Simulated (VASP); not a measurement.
# Ge (Ia-3) in VASP: single point with PBEsol

Aim: the single point of Ge with PBEsol.

Program: VASP 6.6.1. These are calculated values, not measurements. Logs are shortened: lines on timing, memory, paths and dates and some standing lists are left out, and cuts for length are marked.

### 1 The cell of the first run

The structure is cubic, space group Ia-3 (No. 206). Conventional cell: a = 7.148 Å, b = 7.148 Å, c = 7.148 Å, α = 90.00°, β = 90.00°, γ = 90.00°. Within 3.3 Å of Ge (site symmetry 3) lie 4 Ge at 2.53 to 2.57 Å.

### 2 Single point, PBEsol (strain +0.030 along x and y, +0.030 along z)

The input, INCAR:

```
SYSTEM = Ge
PREC     = Accurate       ! precision mode
ENCUT    = 520            ! plane-wave cutoff, eV
EDIFF    = 1E-6           ! SCF threshold, eV
ISMEAR   = 0              ! smearing method
SIGMA    = 0.15           ! smearing width, eV
LREAL    = .False.        ! projectors in reciprocal space
LASPH    = .True.         ! aspherical terms in the spheres
NELM     = 60             ! most SCF steps
ALGO     = Normal         ! electronic algorithm
ISIF     = 2              ! what is computed and relaxed
LWAVE    = .False.        ! write WAVECAR
LCHARG   = .True.         ! write CHGCAR
GGA      = PS             ! functional
LELF     = .True.         ! ELF
LVHAR    = .True.       
NBANDS   = 66             ! bands
```

The input, KPOINTS:

```
regular mesh
0
Gamma
  8 8 8
  0 0 0
```

The input, POSCAR:

```
Ge
1.0
   -3.5737529906      3.5737529906      3.5737529906
    3.5737529906     -3.5737529906      3.5737529906
    3.5737529906      3.5737529906     -3.5737529906
Ge
8
Direct
    0.5000000000      0.0000000000      0.7958385091
    0.7958385091      0.5000000000      0.0000000000
    0.0000000000      0.7958385091      0.5000000000
    0.7041614909      0.7041614909      0.7041614909
    0.5000000000      0.0000000000      0.2041614909
    0.2041614909      0.5000000000      0.0000000000
    0.0000000000      0.2041614909      0.5000000000
    0.2958385091      0.2958385091      0.2958385091
```

Potentials or basis: VASP PAW PBE potentials, release 64 (Ge_d).

On the command line:

```bash
cat potpaw_PBE.64/Ge_d/POTCAR > POTCAR
mpirun -np 1 vasp_std > vasp.out
```

OUTCAR:

```text
SYSTEM = Ge
   PREC = Accurate
   ENCUT = 520
   EDIFF = 1E-6
   ISMEAR = 0
   LREAL = .False.
   LASPH = .True.
   NELM = 60
   ISIF = 2
   GGA = PS

 ion  position               nearest neighbor table
   1  0.500  0.000  0.796-   5 2.53   4 2.57   2 2.57   3 2.57
   2  0.796  0.500  0.000-   6 2.53   4 2.57   3 2.57   1 2.57
   3  0.000  0.796  0.500-   7 2.53   4 2.57   1 2.57   2 2.57
   4  0.704  0.704  0.704-   8 2.53   2 2.57   3 2.57   1 2.57
   5  0.500  0.000  0.204-   1 2.53   7 2.57   8 2.57   6 2.57
   6  0.204  0.500  0.000-   2 2.53   5 2.57   8 2.57   7 2.57
   7  0.000  0.204  0.500-   3 2.53   6 2.57   8 2.57   5 2.57
   8  0.296  0.296  0.296-   4 2.53   5 2.57   6 2.57   7 2.57

  LATTYP: Found a body centered cubic cell.
 ALAT       =     7.1475059812

  Lattice vectors:

 A1 = (  -3.5737529906,   3.5737529906,   3.5737529906)
 A2 = (   3.5737529906,  -3.5737529906,   3.5737529906)
 A3 = (   3.5737529906,   3.5737529906,  -3.5737529906)

Analysis of symmetry for initial positions (statically):
=====================================================================
 Subroutine PRICEL returns:
 Original cell was already a primitive cell.

 Routine SETGRP: Setting up the symmetry group for a
 body centered cubic supercell.

 Subroutine GETGRP returns: Found 24 space group operations
 (whereof  6 operations were pure point group operations)
 out of a pool of 48 trial point group operations.

The static configuration has the point symmetry S_6 .
 The point group associated with its full space group is T_h .

Analysis of symmetry for dynamics (positions and initial velocities):
=====================================================================
 Subroutine PRICEL returns:
 Original cell was already a primitive cell.

 Routine SETGRP: Setting up the symmetry group for a
 body centered cubic supercell.

 Subroutine GETGRP returns: Found 24 space group operations
 (whereof  6 operations were pure point group operations)
 out of a pool of 48 trial point group operations.

The dynamic configuration has the point symmetry S_6 .
 The point group associated with its full space group is T_h .

 Subroutine INISYM returns: Found 24 space group operations
 (whereof  6 operations are pure point group operations),
 and found     1 'primitive' translations

----------------------------------------------------------------------------------------

                                     Primitive cell

  volume of cell :     182.5718

  direct lattice vectors                    reciprocal lattice vectors
    -3.573752991  3.573752991  3.573752991     0.000000000  0.139908942  0.139908942
     3.573752991 -3.573752991  3.573752991     0.139908942  0.000000000  0.139908942
     3.573752991  3.573752991 -3.573752991     0.139908942  0.139908942  0.000000000

  length of vectors
     6.189921753  6.189921753  6.189921753     0.197861123  0.197861123  0.197861123

  position of ions in fractional coordinates (direct lattice)
     0.500000000  0.000000000  0.795838509
     0.795838509  0.500000000  0.000000000
     0.000000000  0.795838509  0.500000000
     0.704161491  0.704161491  0.704161491
     0.500000000  0.000000000  0.204161491
     0.204161491  0.500000000  0.000000000
     0.000000000  0.204161491  0.500000000
     0.295838509  0.295838509  0.295838509

  ion indices of the primitive-cell ions
   primitive index   ion index
                 1           1
                 2           2
                 3           3
                 4           4
                 5           5
                 6           6
                 7           7
                 8           8

----------------------------------------------------------------------------------------

 KPOINTS: regular mesh

Automatic generation of k-mesh.
 Grid dimensions read from file:
 generate k-points for:    8    8    8

 Generating k-lattice:

  Cartesian coordinates                     Fractional coordinates (reciprocal lattice)
     0.000000000  0.017488618  0.017488618     0.125000000  0.000000000  0.000000000
     0.017488618  0.000000000  0.017488618     0.000000000  0.125000000  0.000000000
     0.017488618  0.017488618  0.000000000     0.000000000  0.000000000  0.125000000

  Length of vectors
     0.024732640  0.024732640  0.024732640

  Shift w.r.t. Gamma in fractional coordinates (k-lattice)
     0.000000000  0.000000000  0.000000000

 Subroutine IBZKPT returns following result:
 ===========================================

 Found     35 irreducible k-points:

 Following reciprocal coordinates:
            Coordinates               Weight
  0.000000  0.000000  0.000000      1.000000
  0.125000  0.000000  0.000000     12.000000
  0.250000  0.000000  0.000000     12.000000
  0.375000  0.000000  0.000000     12.000000
  0.500000  0.000000  0.000000      6.000000
  0.125000  0.125000  0.000000     24.000000
[... 16 lines left out ...]
  0.500000  0.500000  0.125000     12.000000
 -0.375000  0.500000  0.125000     24.000000
 [... further k-points ...]
   k-points           NKPTS =     35   k-points in BZ     NKDIM =     35   number of bands    NBANDS=     66
   number of dos      NEDOS =    301   number of ions     NIONS =      8
   total plane-waves  NPLWV = 110592
   dimension x,y,z NGX =    48 NGY =   48 NGZ =   48
   dimension x,y,z NGXF=    96 NGYF=   96 NGZF=   96
   ions per type =               8
   NGX,Y,Z   is equivalent  to a cutoff of  12.89, 12.89, 12.89 a.u.
   NGXF,Y,Z  is equivalent  to a cutoff of  25.78, 25.78, 25.78 a.u.
 SYSTEM =  Ge
   PREC   = accura    normal or accurate (medium, high low for compatibility)
   ISTART =      0    job   : 0-new  1-cont  2-samecut
   ICHARG =      2    charge: 1-file 2-atom 10-const
   ISPIN  =      1    spin polarized calculation?
   LNONCOLLINEAR =      F non collinear calculations
   LSORBIT =      F    spin-orbit coupling
   LASPH  =      T    aspherical Exc in radial PAW
   ENCUT  =  520.0 eV  38.22 Ry    6.18 a.u.  11.51 11.51 11.51*2*pi/ulx,y,z
   NELM   =     60;   NELMIN=  2; NELMDL= -5     # of ELM steps
   EDIFF  = 0.1E-05   stopping-criterion for ELM
   LREAL  =      F    real-space projection
   EDIFFG = 0.1E-04   stopping-criterion for IOM
   NSW    =      0    number of steps for IOM
   IBRION =     -1    ionic relax: 0-MD 1-quasi-New 2-CG
   NFREE  =      0    steps in history (QN), initial steepest desc. (CG)
   ISIF   =      2    stress and relaxation
   ISYM   =      2    0-nonsym 1-usesym 2-fastsym
   POTIM  = 0.5000    time-step for ionic-motion
   TEBEG  =    0.0;   TEEND  =   0.0 temperature during run
   PSTRESS=    0.0 pullay stress
   NELECT =     112.0000    total number of electrons
   NUPDOWN=      -1.0000    fix difference up-down
   EMIN   =  10.00;   EMAX   =-10.00  energy-range for DOS
   EFERMI =   0.00;   METHOD = LEGACY
   ISMEAR =     0;   SIGMA  =   0.15  broadening in eV -4-tet -1-fermi 0-gaus
   EFERMI_NEDOS =   21; number of points for ismear=-14 and -15
   IALGO  =     38    algorithm
   IMIX   =      4    mixing-type and parameters
     AMIX     =   0.40;   BMIX     =  1.00
     AMIX_MAG =   1.60;   BMIX_MAG =  1.00
  volume/ion in A,a.u.               =      22.82       154.01
  Fermi-wavevector in a.u.,A,eV,Ry     =   1.391029  2.628664 26.326767  1.934963
  Thomas-Fermi vector in A             =   2.514908
   LORBIT       =      0    0 simple, 1 ext, 2 COOP (PROOUT), +10 PAW based schemes
   GGA     = PS    functional components
   LHFCALC =     F    Hartree Fock is set to
   AEXX    =    0.0000 exact exchange contribution
   IVDW    =     0    specifies the selected vdW correction
   LEPSILON=     F    determine dielectric tensor
   LRPA    =     F    only Hartree local field effects (RPA)
 non-spin polarized calculation
 Gauss-broadening in eV      SIGMA  =   0.15
  energy-cutoff  :      520.00
  volume of cell :      182.57
 maximum number of plane-waves:      4945
 NGX is ok and might be reduce to    48

 number of electron     111.9999996 magnetization

 Free energy of the ion-electron system (eV)
  ---------------------------------------------------
  ext. energy  EPLUGINS =         0.00000000
  ---------------------------------------------------
  free energy    TOTEN  =       -38.30649039 eV

  energy without entropy =      -38.28967653  energy(sigma->0) =      -38.29808346

 E-fermi :   4.6021     XC(G=0): -10.2664

 val. band max:        4.5104602607   @ k =  -0.3750   0.5000   0.2500
 cond. band min:       4.6216570978   @ k =  -0.3750   0.3750   0.3750
 fundamental gap:      0.1111968371
 Fermi energy:         4.6021364361

 k-point     1 :       0.0000    0.0000    0.0000
  band No.  band energies     occupation
      1     -20.0271      2.00000
      2     -20.0213      2.00000
      3     -20.0213      2.00000
      4     -20.0213      2.00000
      5     -20.0138      2.00000
      6     -20.0138      2.00000
[... 58 lines left out ...]
     65       9.1445      0.00000
     66      10.9994      0.00000

 k-point     2 :       0.1250    0.0000    0.0000
  band No.  band energies     occupation
      1     -20.0274      2.00000
      2     -20.0243      2.00000
      3     -20.0216      2.00000
      4     -20.0202      2.00000
      5     -20.0111      2.00000
      6     -20.0109      2.00000
[... 58 lines left out ...]
     65       9.4416      0.00000
     66      10.3408      0.00000

 k-point     3 :       0.2500    0.0000    0.0000
  band No.  band energies     occupation
      1     -20.0281      2.00000
      2     -20.0275      2.00000
      3     -20.0205      2.00000
      4     -20.0180      2.00000
      5     -20.0099      2.00000
      6     -20.0072      2.00000
[... 1438 lines left out ...]
     65       8.9397      0.00000
     66       8.9932      0.00000

 k-point    24 :      -0.3750    0.5000    0.1250
  band No.  band energies     occupation
      1     -20.0303      2.00000
      2     -20.0292      2.00000
      3     -20.0258      2.00000
      4     -20.0040      2.00000
      5     -20.0013      2.00000
      6     -19.9971      2.00000
[... 58 lines left out ...]
     65       8.9681      0.00000
     66       9.0576      0.00000

 [... further k-points ...]

------------------------ aborting loop because EDIFF is reached ----------------------------------------

  FORCE on cell =-STRESS in cart. coord.  units (eV):
  Direction    XX          YY          ZZ          XY          YZ          ZX
  --------------------------------------------------------------------------------------
  -------------------------------------------------------------------------------------
  Total       -5.8890253     -5.8890253     -5.8890253      0.0000000      0.0000000      0.0000000
  in kB      -51.6797514    -51.6797514    -51.6797514      0.0000000      0.0000000      0.0000000
  external PRESSURE =     -51.6797514 kB  Pullay stress =       0.0000000 kB

 VOLUME and BASIS-vectors are now :
 -----------------------------------------------------------------------------
  energy-cutoff  :      520.00
  volume of cell :      182.57
      direct lattice vectors                 reciprocal lattice vectors
    -3.573752991  3.573752991  3.573752991     0.000000000  0.139908942  0.139908942
     3.573752991 -3.573752991  3.573752991     0.139908942  0.000000000  0.139908942
     3.573752991  3.573752991 -3.573752991     0.139908942  0.139908942  0.000000000

 POSITION                                       TOTAL-FORCE (eV/Angst)
 -----------------------------------------------------------------------------------
      1.05725      4.63101     -1.05725         0.128983      0.128983     -0.128983
     -1.05725      1.05725      4.63101        -0.128983      0.128983      0.128983
      4.63101     -1.05725      1.05725         0.128983     -0.128983      0.128983
      2.51650      2.51650      2.51650        -0.128983     -0.128983     -0.128983
     -1.05725      2.51650      1.05725        -0.128983     -0.128983      0.128983
      1.05725     -1.05725      2.51650         0.128983     -0.128983     -0.128983
      2.51650      1.05725     -1.05725        -0.128983      0.128983     -0.128983
      1.05725      1.05725      1.05725         0.128983      0.128983      0.128983
 -----------------------------------------------------------------------------------
    total drift:                                0.000000      0.000000      0.000000

  FREE ENERGIE OF THE ION-ELECTRON SYSTEM (eV)
  ---------------------------------------------------
  free  energy   TOTEN  =       -38.3064903890 eV

  energy  without entropy=      -38.2896765349  energy(sigma->0) =      -38.29808346
```

It took 6.7 min on 1 thread of Intel Xeon Platinum 8259CL at 2.50GHz (Skylake/Cascade Lake), shared host; peak memory 0.47 GiB.

What came out:

* Free energy: -38.3065 eV
* Pressure: -5.2 GPa
* Largest force: 0.223 eV/Å
* Band gap on the k mesh: zero (bands 56 and 57 overlap by 0.76 eV)

Forces on the atoms (eV/Å):
```
Ge   0.129  0.129 -0.129
Ge  -0.129  0.129  0.129
Ge   0.129 -0.129  0.129
Ge  -0.129 -0.129 -0.129
Ge  -0.129 -0.129  0.129
Ge   0.129 -0.129 -0.129
Ge  -0.129  0.129 -0.129
Ge   0.129  0.129  0.129
```

Levels at points of the mesh, in eV from the Fermi level:
| k point | band 52 | band 53 | band 54 | band 55 | band 56 | band 57 | band 58 | band 59 | band 60 | band 61 |
| --- | --- | --- | --- | --- | --- | --- | --- | --- | --- | --- |
| (0.00, 0.00, 0.00) | -3.20 | -3.20 | -1.15 | -1.15 | -0.62 | 1.48 | 1.48 | 1.48 | 3.61 | 3.61 |
| (0.50, 0.00, 0.00) | -2.23 | -1.70 | -1.70 | -0.93 | -0.93 | 0.39 | 0.39 | 1.76 | 1.76 | 2.34 |
| (0.50, 0.50, 0.50) | -2.14 | -2.14 | -1.94 | 0.48 | 0.48 | 0.48 | 1.16 | 2.24 | 2.66 | 2.66 |

Caveat: the cell differs from its parent crystal (strain +0.030 along x and y, +0.030 along z); the cell stands under tension; semilocal functionals underestimate gaps, and a narrow one can read as zero; the PAW data sets were made with another functional, which shifts forces and pressure a little.

The gap in the log of VASP goes by the Fermi energy; the results here count the filled bands.